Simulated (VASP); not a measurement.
# BaZrO3 (Pm-3m) in VASP: single point with PBE

Aim: the single point of BaZrO3 with PBE.

Program: VASP 6.6.1. These are calculated values, not measurements. Logs are shortened: lines on timing, memory, paths and dates and some standing lists are left out, and cuts for length are marked.

## (1) The cell of the first run

The structure is cubic, space group Pm-3m (No. 221). The conventional cell has a = 4.182 Å, b = 4.182 Å, c = 4.182 Å, α = 90.00°, β = 90.00°, γ = 90.00°. Within 3.9 Å of Ba (site symmetry m-3m) lie 12 O at 2.96 Å and 8 Zr at 3.62 Å. Within 2.8 Å of Zr (site symmetry m-3m) lie 6 O at 2.09 Å. Within 2.8 Å of O (site symmetry 4/mmm) lie 2 Zr at 2.09 Å.

## (2) Single point, PBE

The input, INCAR:

```
SYSTEM = BaZrO3
  PREC = Accurate
  ENCUT = 1340
  EDIFF = 1E-6
  ISMEAR = 0
  SIGMA = 0.05
  LREAL = .False.
  LASPH = .True.
  NELM = 120
  ALGO = Normal
  ISIF = 2
  LWAVE = .False.
  LCHARG = .False.
  GGA = PE
  NBANDS = 28
  GGA_COMPAT = .False.
```

The input, KPOINTS:

```
regular mesh
0
Gamma
  4 4 4
  0 0 0
```

The input, POSCAR:

```
BaZrO3
1.0
    4.1815040793      0.0000000000      0.0000000000
    0.0000000000      4.1815040793      0.0000000000
    0.0000000000      0.0000000000      4.1815040793
Ba Zr O
1 1 3
Direct
    0.0000000000      0.0000000000      0.0000000000
    0.5000000000      0.5000000000      0.5000000000
    0.0000000000      0.5000000000      0.5000000000
    0.5000000000      0.5000000000      0.0000000000
    0.5000000000      0.0000000000      0.5000000000
```

Potentials or basis: VASP PAW PBE potentials, release 64 (Ba_sv, Zr_sv, O_h).

Launch:

```console
> cat potpaw_PBE.64/Ba_sv/POTCAR potpaw_PBE.64/Zr_sv/POTCAR potpaw_PBE.64/O_h/POTCAR > POTCAR
> mpirun -np 1 vasp_std > vasp.out
```

OUTCAR:

```text
SYSTEM = BaZrO3
   PREC = Accurate
   ENCUT = 1340
   EDIFF = 1E-6
   ISMEAR = 0
   LREAL = .False.
   LASPH = .True.
   NELM = 120
   ISIF = 2
   GGA = PE

 ion  position               nearest neighbor table
   1  0.000  0.000  0.000-   3 2.96   4 2.96   5 2.96   3 2.96   5 2.96   3 2.96   4 2.96   3 2.96
                             4 2.96   5 2.96   5 2.96   4 2.96   2 3.62   2 3.62   2 3.62   2 3.62
   2  0.500  0.500  0.500-   3 2.09   4 2.09   5 2.09   4 2.09   5 2.09   3 2.09   1 3.62   1 3.62
                             1 3.62   1 3.62   1 3.62   1 3.62   1 3.62   1 3.62
   3  0.000  0.500  0.500-   2 2.09   2 2.09   1 2.96   1 2.96   1 2.96   1 2.96
   4  0.500  0.500  0.000-   2 2.09   2 2.09   1 2.96   1 2.96   1 2.96   1 2.96
   5  0.500  0.000  0.500-   2 2.09   2 2.09   1 2.96   1 2.96   1 2.96   1 2.96

  LATTYP: Found a simple cubic cell.
 ALAT       =     4.1815040793

  Lattice vectors:

 A1 = (   4.1815040793,   0.0000000000,   0.0000000000)
 A2 = (   0.0000000000,   4.1815040793,   0.0000000000)
 A3 = (   0.0000000000,   0.0000000000,   4.1815040793)

Analysis of symmetry for initial positions (statically):
=====================================================================
 Subroutine PRICEL returns:
 Original cell was already a primitive cell.

 Routine SETGRP: Setting up the symmetry group for a
 simple cubic supercell.

 Subroutine GETGRP returns: Found 48 space group operations
 (whereof 48 operations were pure point group operations)
 out of a pool of 48 trial point group operations.

The static configuration has the point symmetry O_h .

Analysis of symmetry for dynamics (positions and initial velocities):
=====================================================================
 Subroutine PRICEL returns:
 Original cell was already a primitive cell.

 Routine SETGRP: Setting up the symmetry group for a
 simple cubic supercell.

 Subroutine GETGRP returns: Found 48 space group operations
 (whereof 48 operations were pure point group operations)
 out of a pool of 48 trial point group operations.

The dynamic configuration has the point symmetry O_h .

 Subroutine INISYM returns: Found 48 space group operations
 (whereof 48 operations are pure point group operations),
 and found     1 'primitive' translations

----------------------------------------------------------------------------------------

                                     Primitive cell

  volume of cell :      73.1135

  direct lattice vectors                    reciprocal lattice vectors
     4.181504079  0.000000000  0.000000000     0.239148398  0.000000000  0.000000000
     0.000000000  4.181504079  0.000000000     0.000000000  0.239148398  0.000000000
     0.000000000  0.000000000  4.181504079     0.000000000  0.000000000  0.239148398

  length of vectors
     4.181504079  4.181504079  4.181504079     0.239148398  0.239148398  0.239148398

  position of ions in fractional coordinates (direct lattice)
     0.000000000  0.000000000  0.000000000
     0.500000000  0.500000000  0.500000000
     0.000000000  0.500000000  0.500000000
     0.500000000  0.500000000  0.000000000
     0.500000000  0.000000000  0.500000000

  ion indices of the primitive-cell ions
   primitive index   ion index
                 1           1
                 2           2
                 3           3
                 4           4
                 5           5

----------------------------------------------------------------------------------------

 KPOINTS: regular mesh

Automatic generation of k-mesh.
 Grid dimensions read from file:
 generate k-points for:    4    4    4

 Generating k-lattice:

  Cartesian coordinates                     Fractional coordinates (reciprocal lattice)
     0.059787099  0.000000000  0.000000000     0.250000000  0.000000000  0.000000000
     0.000000000  0.059787099  0.000000000     0.000000000  0.250000000  0.000000000
     0.000000000  0.000000000  0.059787099     0.000000000  0.000000000  0.250000000

  Length of vectors
     0.059787099  0.059787099  0.059787099

  Shift w.r.t. Gamma in fractional coordinates (k-lattice)
     0.000000000  0.000000000  0.000000000

 Subroutine IBZKPT returns following result:
 ===========================================

 Found     10 irreducible k-points:

 Following reciprocal coordinates:
            Coordinates               Weight
  0.000000  0.000000  0.000000      1.000000
  0.250000  0.000000  0.000000      6.000000
  0.500000  0.000000  0.000000      3.000000
  0.250000  0.250000  0.000000     12.000000
  0.500000  0.250000  0.000000     12.000000
  0.500000  0.500000  0.000000      3.000000
  0.250000  0.250000  0.250000      8.000000
  0.500000  0.250000  0.250000     12.000000
  0.500000  0.500000  0.250000      6.000000
  0.500000  0.500000  0.500000      1.000000
   k-points           NKPTS =     10   k-points in BZ     NKDIM =     10   number of bands    NBANDS=     28
   number of dos      NEDOS =    301   number of ions     NIONS =      5
   total plane-waves  NPLWV = 125000
   dimension x,y,z NGX =    50 NGY =   50 NGZ =   50
   dimension x,y,z NGXF=   100 NGYF=  100 NGZF=  100
   ions per type =               1   1   3
   NGX,Y,Z   is equivalent  to a cutoff of  19.88, 19.88, 19.88 a.u.
   NGXF,Y,Z  is equivalent  to a cutoff of  39.76, 39.76, 39.76 a.u.
 SYSTEM =  BaZrO3
   PREC   = accura    normal or accurate (medium, high low for compatibility)
   ISTART =      0    job   : 0-new  1-cont  2-samecut
   ICHARG =      2    charge: 1-file 2-atom 10-const
   ISPIN  =      1    spin polarized calculation?
   LNONCOLLINEAR =      F non collinear calculations
   LSORBIT =      F    spin-orbit coupling
   LASPH  =      T    aspherical Exc in radial PAW
   ENCUT  = 1340.0 eV  98.49 Ry    9.92 a.u.  12.48 12.48 12.48*2*pi/ulx,y,z
   NELM   =    120;   NELMIN=  2; NELMDL= -5     # of ELM steps
   EDIFF  = 0.1E-05   stopping-criterion for ELM
   LREAL  =      F    real-space projection
   EDIFFG = 0.1E-04   stopping-criterion for IOM
   NSW    =      0    number of steps for IOM
   IBRION =     -1    ionic relax: 0-MD 1-quasi-New 2-CG
   NFREE  =      0    steps in history (QN), initial steepest desc. (CG)
   ISIF   =      2    stress and relaxation
   ISYM   =      2    0-nonsym 1-usesym 2-fastsym
   POTIM  = 0.5000    time-step for ionic-motion
   TEBEG  =    0.0;   TEEND  =   0.0 temperature during run
   PSTRESS=    0.0 pullay stress
   NELECT =      40.0000    total number of electrons
   NUPDOWN=      -1.0000    fix difference up-down
   EMIN   =  10.00;   EMAX   =-10.00  energy-range for DOS
   EFERMI =   0.00;   METHOD = LEGACY
   ISMEAR =     0;   SIGMA  =   0.05  broadening in eV -4-tet -1-fermi 0-gaus
   EFERMI_NEDOS =   21; number of points for ismear=-14 and -15
   IALGO  =     38    algorithm
   IMIX   =      4    mixing-type and parameters
     AMIX     =   0.40;   BMIX     =  1.00
     AMIX_MAG =   1.60;   BMIX_MAG =  1.00
  volume/ion in A,a.u.               =      14.62        98.68
  Fermi-wavevector in a.u.,A,eV,Ry     =   1.338944  2.530237 24.392118  1.792770
  Thomas-Fermi vector in A             =   2.467374
   LORBIT       =      0    0 simple, 1 ext, 2 COOP (PROOUT), +10 PAW based schemes
   GGA     = PE    functional components
   LHFCALC =     F    Hartree Fock is set to
   AEXX    =    0.0000 exact exchange contribution
   IVDW    =     0    specifies the selected vdW correction
   LEPSILON=     F    determine dielectric tensor
   LRPA    =     F    only Hartree local field effects (RPA)
 non-spin polarized calculation
 Gauss-broadening in eV      SIGMA  =   0.05
  energy-cutoff  :     1340.00
  volume of cell :       73.11
 maximum number of plane-waves:      8217
 NGX is ok and might be reduce to    50
   NGX = 25   NGY = 25   NGZ = 25

 number of electron      40.0000000 magnetization

 Free energy of the ion-electron system (eV)
  ---------------------------------------------------
  ext. energy  EPLUGINS =         0.00000000
  ---------------------------------------------------
  free energy    TOTEN  =       -41.68262150 eV

  energy without entropy =      -41.68262150  energy(sigma->0) =      -41.68262150

 E-fermi :   4.4440     XC(G=0): -10.8100

 val. band max:        4.1539237724   @ k =   0.5000   0.5000   0.5000
 cond. band min:       7.3576743494   @ k =   0.0000   0.0000   0.0000
 fundamental gap:      3.2037505770
 Fermi energy:         4.4439650128

 k-point     1 :       0.0000    0.0000    0.0000
  band No.  band energies     occupation
      1     -42.8281      2.00000
      2     -21.1374      2.00000
      3     -20.9984      2.00000
      4     -20.9984      2.00000
      5     -20.9984      2.00000
      6     -12.2252      2.00000
[... 20 lines left out ...]
     27      11.6736      0.00000
     28      11.6736      0.00000

 k-point     2 :       0.2500    0.0000    0.0000
  band No.  band energies     occupation
      1     -42.8264      2.00000
      2     -21.2876      2.00000
      3     -20.9948      2.00000
      4     -20.9948      2.00000
      5     -20.9466      2.00000
      6     -12.2849      2.00000
[... 20 lines left out ...]
     27      11.6744      0.00000
     28      12.0846      0.00000

 k-point     3 :       0.5000    0.0000    0.0000
  band No.  band energies     occupation
      1     -42.8246      2.00000
      2     -21.4143      2.00000
      3     -20.9912      2.00000
      4     -20.9912      2.00000
      5     -20.9110      2.00000
      6     -12.4058      2.00000
[... 20 lines left out ...]
     27      11.6577      0.00000
     28      12.7177      0.00000

 k-point     4 :       0.2500    0.2500    0.0000
  band No.  band energies     occupation
      1     -42.8246      2.00000
      2     -21.2758      2.00000
      3     -21.1271      2.00000
      4     -20.9913      2.00000
      5     -20.9311      2.00000
      6     -12.1713      2.00000
[... 144 lines left out ...]
     27      11.8225      0.00000
     28      12.9744      0.00000

 k-point     9 :       0.5000    0.5000    0.2500
  band No.  band energies     occupation
      1     -42.8195      2.00000
      2     -21.2444      2.00000
      3     -21.2444      2.00000
      4     -21.1157      2.00000
      5     -21.0218      2.00000
      6     -11.5554      2.00000
[... 20 lines left out ...]
     27      12.3186      0.00000
     28      13.5965      0.00000

 k-point    10 :       0.5000    0.5000    0.5000
  band No.  band energies     occupation
      1     -42.8178      2.00000
      2     -21.2394      2.00000
      3     -21.2394      2.00000
      4     -21.2394      2.00000
      5     -21.0031      2.00000
      6     -10.9888      2.00000
[... 20 lines left out ...]
     27      13.3459      0.00000
     28      13.3459      0.00000

------------------------ aborting loop because EDIFF is reached ----------------------------------------

  FORCE on cell =-STRESS in cart. coord.  units (eV):
  Direction    XX          YY          ZZ          XY          YZ          ZX
  --------------------------------------------------------------------------------------
  -------------------------------------------------------------------------------------
  Total        2.8334895      2.8334895      2.8334895     -0.0000000     -0.0000000     -0.0000000
  in kB       62.0918533     62.0918533     62.0918533     -0.0000000     -0.0000000     -0.0000000
  external PRESSURE =      62.0918533 kB  Pullay stress =       0.0000000 kB

 VOLUME and BASIS-vectors are now :
 -----------------------------------------------------------------------------
  energy-cutoff  :     1340.00
  volume of cell :       73.11
      direct lattice vectors                 reciprocal lattice vectors
     4.181504079  0.000000000  0.000000000     0.239148398  0.000000000  0.000000000
     0.000000000  4.181504079  0.000000000     0.000000000  0.239148398  0.000000000
     0.000000000  0.000000000  4.181504079     0.000000000  0.000000000  0.239148398

 POSITION                                       TOTAL-FORCE (eV/Angst)
 -----------------------------------------------------------------------------------
      0.00000      0.00000      0.00000         0.000000      0.000000      0.000000
      2.09075      2.09075      2.09075         0.000000      0.000000      0.000000
      0.00000      2.09075      2.09075         0.000000      0.000000      0.000000
      2.09075      2.09075      0.00000         0.000000      0.000000      0.000000
      2.09075      0.00000      2.09075         0.000000      0.000000      0.000000
 -----------------------------------------------------------------------------------
    total drift:                                0.000000     -0.000000      0.000000

  FREE ENERGIE OF THE ION-ELECTRON SYSTEM (eV)
  ---------------------------------------------------
  free  energy   TOTEN  =       -41.6826215048 eV

  energy  without entropy=      -41.6826215048  energy(sigma->0) =      -41.68262150
```

It took 82 s on 1 thread of Intel Xeon Platinum 8259CL at 2.50GHz (Skylake/Cascade Lake), shared host; peak memory 0.39 GiB.

Results:

| Item | Value |
| --- | --- |
| Free energy | -41.6826 eV |
| Pressure | 6.2 GPa |
| Band gap on the k mesh | 3.20 eV (least direct gap 3.42 eV) |

Caveat: the cell stands under pressure; spin-orbit coupling is left out, which moves the levels of the heavy elements.
